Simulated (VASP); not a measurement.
# Li16H (a cell with a defect) in VASP: single point with PBE+D3(BJ)

Aim: the single point of Li16H (a cell with a defect) with PBE+D3(BJ).

Everything below comes from runs of VASP 6.6.1. Logs are shortened: lines on timing, memory, paths and dates and some standing lists are left out, and cuts for length are marked.

### 1 The cell of the first run

The cell holds a defect, 17 atoms: a = 6.980 Å, b = 6.980 Å, c = 6.980 Å, α = 90.00°, β = 90.00°, γ = 90.00°.

### 2 Single point, PBE+D3(BJ)

Contents of INCAR:

```
  ALGO = Normal
  EDIFF = 1E-6
  ENCUT = 520
  GGA = PE
  ISIF = 2
  ISMEAR = 0
  IVDW = 12
  LASPH = T
  LCHARG = F
  LREAL = Auto
  LWAVE = F
  NBANDS = 38
  NELM = 60
  PREC = Accurate
  SIGMA = 0.1
```

Contents of KPOINTS:

```
k-points
0
Gamma
  4 4 4
```

Contents of POSCAR:

```
Li16H
1.0
    6.9800000000      0.0000000000      0.0000000000
    0.0000000000      6.9800000000      0.0000000000
    0.0000000000      0.0000000000      6.9800000000
Li H
16 1
Direct
    0.0203838109      0.0003090258     -0.0144426934
    0.4976313754      0.0006378223      0.0293939828
   -0.0163180516      0.5003100287     -0.0108674785
    0.0203616046      0.0003116046      0.5143803725
    0.2282436963      0.2654530086      0.2500563037
    0.5091166189      0.5007929799      0.0105405444
    0.4976975645      0.0006603152      0.4706210602
    0.7535790831      0.2251061605      0.2501163324
   -0.0162879656      0.5003160458      0.5109564470
    0.2283541547      0.7343753582      0.2500545845
    0.2677545845      0.2572591691      0.7500494269
    0.5091426934      0.5008002865      0.4894677650
    0.7541455587      0.7748197708      0.2500946991
    0.7390339542      0.2387508596      0.7501353868
    0.2680732092      0.7434565903      0.7500422636
    0.7393684814      0.7611895415      0.7501269341
    0.6293699140     -0.0009071633      0.2498583095
```

Potentials or basis: VASP PAW PBE potentials, release 64 (Li_sv, H).

Launch:

```sh
$ cat potpaw_PBE.64/Li_sv/POTCAR potpaw_PBE.64/H/POTCAR > POTCAR
$ mpirun -np 1 vasp_std > vasp.out
```

OUTCAR:

```text
EDIFF = 1E-6
   ENCUT = 520
   GGA = PE
   ISIF = 2
   ISMEAR = 0
   IVDW = 12
   LASPH = T
   LREAL = Auto
   NELM = 60
   PREC = Accurate
 IVDW          = 12

 ion  position               nearest neighbor table
   1  0.020  0.000  0.986-
   2  0.498  0.001  0.029-
   3  0.984  0.500  0.989-
   4  0.020  0.000  0.514-
   5  0.228  0.265  0.250-
   6  0.509  0.501  0.011-
[... 9 lines left out ...]
  16  0.739  0.761  0.750-
  17  0.629  0.999  0.250-

  LATTYP: Found a simple cubic cell.
 ALAT       =     6.9800000000

  Lattice vectors:

 A1 = (   6.9800000000,   0.0000000000,   0.0000000000)
 A2 = (   0.0000000000,   6.9800000000,   0.0000000000)
 A3 = (   0.0000000000,   0.0000000000,   6.9800000000)

Analysis of symmetry for initial positions (statically):
=====================================================================
 Subroutine PRICEL returns:
 Original cell was already a primitive cell.

 Routine SETGRP: Setting up the symmetry group for a
 simple cubic supercell.

 Subroutine GETGRP returns: Found  1 space group operations
 (whereof  1 operations were pure point group operations)
 out of a pool of 48 trial point group operations.

The static configuration has the point symmetry C_1 .

Analysis of symmetry for dynamics (positions and initial velocities):
=====================================================================
 Subroutine PRICEL returns:
 Original cell was already a primitive cell.

 Routine SETGRP: Setting up the symmetry group for a
 simple cubic supercell.

 Subroutine GETGRP returns: Found  1 space group operations
 (whereof  1 operations were pure point group operations)
 out of a pool of 48 trial point group operations.

The dynamic configuration has the point symmetry C_1 .

 Subroutine INISYM returns: Found  1 space group operations
 (whereof  1 operations are pure point group operations),
 and found     1 'primitive' translations

----------------------------------------------------------------------------------------

                                     Primitive cell

  volume of cell :     340.0684

  direct lattice vectors                    reciprocal lattice vectors
     6.980000000  0.000000000  0.000000000     0.143266476  0.000000000  0.000000000
     0.000000000  6.980000000  0.000000000     0.000000000  0.143266476  0.000000000
     0.000000000  0.000000000  6.980000000     0.000000000  0.000000000  0.143266476

  length of vectors
     6.980000000  6.980000000  6.980000000     0.143266476  0.143266476  0.143266476

  position of ions in fractional coordinates (direct lattice)
     0.020383811  0.000309026  0.985557307
     0.497631375  0.000637822  0.029393983
     0.983681948  0.500310029  0.989132521
     0.020361605  0.000311605  0.514380372
     0.228243696  0.265453009  0.250056304
     0.509116619  0.500792980  0.010540544
[... 9 lines left out ...]
     0.739368481  0.761189542  0.750126934
     0.629369914  0.999092837  0.249858309

  ion indices of the primitive-cell ions
   primitive index   ion index
                 1           1
                 2           2
                 3           3
                 4           4
                 5           5
                 6           6
[... 9 lines left out ...]
                16          16
                17          17

----------------------------------------------------------------------------------------

 KPOINTS: k-points

Automatic generation of k-mesh.
 Grid dimensions read from file:
 generate k-points for:    4    4    4

 Generating k-lattice:

  Cartesian coordinates                     Fractional coordinates (reciprocal lattice)
     0.035816619  0.000000000  0.000000000     0.250000000  0.000000000  0.000000000
     0.000000000  0.035816619  0.000000000     0.000000000  0.250000000  0.000000000
     0.000000000  0.000000000  0.035816619     0.000000000  0.000000000  0.250000000

  Length of vectors
     0.035816619  0.035816619  0.035816619

  Shift w.r.t. Gamma in fractional coordinates (k-lattice)
     0.000000000  0.000000000  0.000000000

 Subroutine IBZKPT returns following result:
 ===========================================

 Found     36 irreducible k-points:

 Following reciprocal coordinates:
            Coordinates               Weight
  0.000000  0.000000  0.000000      1.000000
  0.250000  0.000000  0.000000      2.000000
  0.000000  0.250000  0.000000      2.000000
  0.000000  0.000000  0.250000      2.000000
  0.500000  0.000000  0.000000      1.000000
  0.000000  0.500000  0.000000      1.000000
[... 16 lines left out ...]
  0.250000  0.250000  0.250000      2.000000
 -0.250000  0.250000  0.250000      2.000000
 [... further k-points ...]
   k-points           NKPTS =     36   k-points in BZ     NKDIM =     36   number of bands    NBANDS=     38
   number of dos      NEDOS =    301   number of ions     NIONS =     17
   total plane-waves  NPLWV = 157464
   dimension x,y,z NGX =    54 NGY =   54 NGZ =   54
   dimension x,y,z NGXF=   108 NGYF=  108 NGZF=  108
   ions per type =              16   1
   NGX,Y,Z   is equivalent  to a cutoff of  12.86, 12.86, 12.86 a.u.
   NGXF,Y,Z  is equivalent  to a cutoff of  25.72, 25.72, 25.72 a.u.
 SYSTEM =  unknown system
   PREC   = accura    normal or accurate (medium, high low for compatibility)
   ISTART =      0    job   : 0-new  1-cont  2-samecut
   ICHARG =      2    charge: 1-file 2-atom 10-const
   ISPIN  =      1    spin polarized calculation?
   LNONCOLLINEAR =      F non collinear calculations
   LSORBIT =      F    spin-orbit coupling
   LASPH  =      T    aspherical Exc in radial PAW
   ENCUT  =  520.0 eV  38.22 Ry    6.18 a.u.  12.98 12.98 12.98*2*pi/ulx,y,z
   NELM   =     60;   NELMIN=  2; NELMDL= -5     # of ELM steps
   EDIFF  = 0.1E-05   stopping-criterion for ELM
   LREAL  =      T    real-space projection
   EDIFFG = 0.1E-04   stopping-criterion for IOM
   NSW    =      0    number of steps for IOM
   IBRION =     -1    ionic relax: 0-MD 1-quasi-New 2-CG
   NFREE  =      0    steps in history (QN), initial steepest desc. (CG)
   ISIF   =      2    stress and relaxation
   ISYM   =      2    0-nonsym 1-usesym 2-fastsym
   POTIM  = 0.5000    time-step for ionic-motion
   TEBEG  =    0.0;   TEEND  =   0.0 temperature during run
   PSTRESS=    0.0 pullay stress
   NELECT =      49.0000    total number of electrons
   NUPDOWN=      -1.0000    fix difference up-down
   EMIN   =  10.00;   EMAX   =-10.00  energy-range for DOS
   EFERMI =   0.00;   METHOD = LEGACY
   ISMEAR =     0;   SIGMA  =   0.10  broadening in eV -4-tet -1-fermi 0-gaus
   EFERMI_NEDOS =   21; number of points for ismear=-14 and -15
   IALGO  =     38    algorithm
   IMIX   =      4    mixing-type and parameters
     AMIX     =   0.40;   BMIX     =  1.00
     AMIX_MAG =   1.60;   BMIX_MAG =  1.00
  volume/ion in A,a.u.               =      20.00       134.99
  Fermi-wavevector in a.u.,A,eV,Ry     =   0.858258  1.621873 10.022155  0.736608
  Thomas-Fermi vector in A             =   1.975436
   LORBIT       =      0    0 simple, 1 ext, 2 COOP (PROOUT), +10 PAW based schemes
   GGA     = PE    functional components
   LHFCALC =     F    Hartree Fock is set to
   AEXX    =    0.0000 exact exchange contribution
   IVDW    =    12    specifies the selected vdW correction
   LEPSILON=     F    determine dielectric tensor
   LRPA    =     F    only Hartree local field effects (RPA)
 non-spin polarized calculation
 Gauss-broadening in eV      SIGMA  =   0.10
  energy-cutoff  :      520.00
  volume of cell :      340.07
 maximum number of plane-waves:      9183
 NGX is ok and might be reduce to    54

 number of electron      48.9999976 magnetization

 Free energy of the ion-electron system (eV)
  ---------------------------------------------------
  ext. energy  EPLUGINS =         0.00000000
  ---------------------------------------------------
  free energy    TOTEN  =       -34.20587102 eV

  energy without entropy =      -34.14282801  energy(sigma->0) =      -34.17434952

 E-fermi :   0.5436     XC(G=0):  -6.9631

 val. band max:        0.5419312748   @ k =   0.2500   0.0000   0.5000
 cond. band min:       0.5440253127   @ k =  -0.2500   0.5000   0.0000
 fundamental gap:      0.0020940379
 Fermi energy:         0.5435616595

 k-point     1 :       0.0000    0.0000    0.0000
  band No.  band energies     occupation
      1     -46.1441      2.00000
      2     -46.1410      2.00000
      3     -46.1288      2.00000
      4     -46.1274      2.00000
      5     -46.0841      2.00000
      6     -46.0786      2.00000
[... 28 lines left out ...]
     35       3.5833      0.00000
     36       3.7672      0.00000

 k-point     2 :       0.2500    0.0000    0.0000
  band No.  band energies     occupation
      1     -46.1440      2.00000
      2     -46.1410      2.00000
      3     -46.1288      2.00000
      4     -46.1274      2.00000
      5     -46.0837      2.00000
      6     -46.0790      2.00000
[... 28 lines left out ...]
     35       3.7621      0.00000
     36       3.7626      0.00000

 k-point     3 :       0.0000    0.2500    0.0000
  band No.  band energies     occupation
      1     -46.1440      2.00000
      2     -46.1410      2.00000
      3     -46.1292      2.00000
      4     -46.1271      2.00000
      5     -46.0839      2.00000
      6     -46.0791      2.00000
[... 28 lines left out ...]
     35       3.7937      0.00000
     36       3.9917      0.00000

 k-point     4 :       0.0000    0.0000    0.2500
  band No.  band energies     occupation
      1     -46.1437      2.00000
      2     -46.1415      2.00000
      3     -46.1288      2.00000
      4     -46.1274      2.00000
      5     -46.0841      2.00000
      6     -46.0786      2.00000
[... 28 lines left out ...]
     35       3.7965      0.00000
     36       3.9589      0.00000

 k-point     5 :       0.5000    0.0000    0.0000
  band No.  band energies     occupation
      1     -46.1440      2.00000
      2     -46.1410      2.00000
      3     -46.1288      2.00000
      4     -46.1274      2.00000
      5     -46.0831      2.00000
      6     -46.0801      2.00000
[... 655 lines left out ...]
 k-point    22 :       0.5000    0.0000    0.5000
  band No.  band energies     occupation
      1     -46.1427      2.00000
      2     -46.1425      2.00000
      3     -46.1287      2.00000
      4     -46.1274      2.00000
      5     -46.0828      2.00000
      6     -46.0801      2.00000
[... 28 lines left out ...]
     35       4.2356      0.00000
     36       4.2677      0.00000

 k-point    23 :       0.2500    0.2500    0.2500
  band No.  band energies     occupation
      1     -46.1436      2.00000
      2     -46.1415      2.00000
      3     -46.1292      2.00000
      4     -46.1271      2.00000
      5     -46.0834      2.00000
      6     -46.0792      2.00000
[... 28 lines left out ...]
     35       3.6858      0.00000
     36       4.2209      0.00000

 k-point    24 :      -0.2500    0.2500    0.2500
  band No.  band energies     occupation
      1     -46.1436      2.00000
      2     -46.1415      2.00000
      3     -46.1292      2.00000
      4     -46.1271      2.00000
      5     -46.0834      2.00000
      6     -46.0792      2.00000
[... 28 lines left out ...]
     35       3.6857      0.00000
     36       4.2213      0.00000

 [... further k-points ...]

 [bands above 36 left out]

------------------------ aborting loop because EDIFF is reached ----------------------------------------

 Edisp (eV)   -2.66114

 E8    (eV) :    -1.1001

  FORCE on cell =-STRESS in cart. coord.  units (eV):
  Direction    XX          YY          ZZ          XY          YZ          ZX
  --------------------------------------------------------------------------------------
  -------------------------------------------------------------------------------------
  Total      -3.97257    -3.86885    -3.80348    -0.00959     0.00088     0.00295
  in kB     -18.71610   -18.22746   -17.91950    -0.04520     0.00413     0.01389
  external pressure =      -18.29 kB  Pullay stress =        0.00 kB

 VOLUME and BASIS-vectors are now :
 -----------------------------------------------------------------------------
  energy-cutoff  :      520.00
  volume of cell :      340.07
      direct lattice vectors                 reciprocal lattice vectors
     6.980000000  0.000000000  0.000000000     0.143266476  0.000000000  0.000000000
     0.000000000  6.980000000  0.000000000     0.000000000  0.143266476  0.000000000
     0.000000000  0.000000000  6.980000000     0.000000000  0.000000000  0.143266476

 POSITION                                       TOTAL-FORCE (eV/Angst)
 -----------------------------------------------------------------------------------
      0.14228      0.00216      6.87919        -0.009086     -0.002550     -0.011090
      3.47347      0.00445      0.20517        -0.015144     -0.006003     -0.018860
      6.86610      3.49216      6.90415        -0.004730     -0.003187      0.002849
      0.14212      0.00218      3.59038        -0.009186     -0.002863      0.012954
      1.59314      1.85286      1.74539         0.009277      0.012210     -0.000322
      3.55363      3.49553      0.07357        -0.008164     -0.008159     -0.001074
[... 9 lines left out ...]
      5.16079      5.31310      5.23589         0.008229      0.003912     -0.000705
      4.39300      6.97367      1.74401         0.003518      0.020824      0.003515
 -----------------------------------------------------------------------------------
    total drift:                               -0.008455     -0.002803      0.000374

  FREE ENERGIE OF THE ION-ELECTRON SYSTEM (eV)
  ---------------------------------------------------
  free  energy   TOTEN  =       -36.8670084548 eV

  energy  without entropy=      -36.8039654458  energy(sigma->0) =      -36.83548695
```

It took 7.7 min on 1 thread of Intel Xeon Platinum 8488C (Sapphire Rapids), shared host; peak memory 0.53 GiB.

What came out:

| Quantity | Value |
| --- | --- |
| Free energy | -36.8670 eV |
| Largest force | 0.025 eV/Å |
| Band gap on the k mesh | zero (an odd number of electrons rules out a gap without spin polarisation) |
| Dispersion energy per atom | -0.157 eV |

Forces on the atoms (eV/Å):
```
Li  -0.009 -0.003 -0.011
Li  -0.015 -0.006 -0.019
Li  -0.005 -0.003  0.003
Li  -0.009 -0.003  0.013
Li   0.009  0.012  0.000
Li  -0.008 -0.008 -0.001
Li  -0.015 -0.006  0.018
Li   0.013  0.001 -0.002
Li  -0.006 -0.003 -0.002
Li   0.008 -0.001 -0.001
Li   0.007  0.008  0.000
Li  -0.008 -0.008  0.002
Li   0.016 -0.005 -0.001
Li   0.008  0.005  0.000
Li   0.004 -0.004  0.000
Li   0.008  0.004 -0.001
H    0.004  0.021  0.004
```

Caveat: the cutoff is under 1.25 times the usual one of these potentials, so pressure, stress and relaxed cells hold a basis-set (Pulay) error.
